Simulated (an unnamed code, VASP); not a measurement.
## ZnO: VASP beside the unnamed code

INCAR

```
PREC = Accurate
ENCUT = 600
EDIFF = 1E-6
ISMEAR = -1
SIGMA = 0.02
LREAL = False
LASPH = True
NELM = 120
ALGO = Normal
ISIF = 2
LWAVE = False
LCHARG = False
GGA = PE
NBANDS = 26
GGA_COMPAT = False
```

Contents of KPOINTS:

```
regular mesh
0
Gamma
  12 12 6
```

POSCAR

```
ZnO
1.0
    3.4064903979      0.0000000001      0.0000000000
   -1.7032451990      2.8018873799      0.0000000000
    0.0000000000      0.0000000000      5.2109518246
Zn O
2 2
Direct
    0.3307996556      0.6615993111     -0.0053599358
    0.6692003444      0.3384006889      0.4946400642
    0.3277201848      0.6554403695      0.3803599358
    0.6722798152      0.3445596305      0.8803599358
```

Input for the unnamed code:

```yaml
crystal:
  lattice:
    - [3.4064903979, 1.0e-10, 0.0]
    - [-1.703245199, 2.8018873799, 0.0]
    - [0.0, 0.0, 5.2109518246]
  atoms:
    - { symbol: Zn, position: [0.3307996556, 0.6615993111, -0.0053599358] }
    - { symbol: Zn, position: [0.6692003444, 0.3384006889, 0.4946400642] }
    - { symbol: O, position: [0.3277201848, 0.6554403695, 0.3803599358] }
    - { symbol: O, position: [0.6722798152, 0.3445596305, 0.8803599358] }
kpoints:
  mp_grid: { grid: [12, 12, 6] }
  band_path:
    path:
      - [0.0, 0.0, 0.0]
      - [0.5, 0.0, 0.0]
      - [0.3333333333, 0.3333333333, 0.0]
      - [0.0, 0.0, 0.5]
      - [0.5, 0.0, 0.5]
      - [0.3333333333, 0.3333333333, 0.5]
    npoints: 1
hamiltonian:
  xc: pbe
scf:
  occupations: { method: fermi_dirac, width: 0.02 }
  n_extra_bands: 5
output:
  forces: true
  stress: true
  eigenvalues: true
  write_density: true
  write_potential: true
  elf: true
  volumetric_format: npy
```

Change from the starting cell: uniaxial_x strain +5.3%.

Alike in both runs: task single point; functional PBE; k mesh 12 × 12 × 6; occupations fermi-dirac, width 0.02 eV; no spin polarisation.

|  | VASP | unnamed code |
| --- | --- | --- |
| version | VASP 6.6.1 | unnamed code |
| potentials or method | VASP PAW PBE potentials, release 64 (Zn, O) | plane waves, PAW |
| plane-wave cutoff (eV) | 600 | 420 |
| valence electrons in the cell | 36 | 36 |

|  | VASP | unnamed code | unnamed code less VASP |
| --- | --- | --- | --- |
| pressure (GPa) | -0.7 | -1.4 | -0.68 |
| traceless stress, the component that is largest in VASP (GPa) | -3.14 | -3.15 | -0.009 |
| rms of the force components (eV/Å) | 0.014 | 0.009 | -0.0050 |

Atom by atom the forces differ by 0.005 eV/Å (rms over components). With one functional, cell and mesh, what is left measures potentials, basis and numerics.

Run times:

- unnamed code: 6.2 s of wall time on 4 threads of an Arm Neoverse V2, started by `dft run input.yaml --threads 4 --pin off --max-ram 3686MiB --backend cpu --events-out ev --progress --plain --runs-dir out`.

Each run was timed once on a shared host, so it is rough. A time includes anything else that the run computed. The unnamed code was a development build. These times show the scale of the cost.
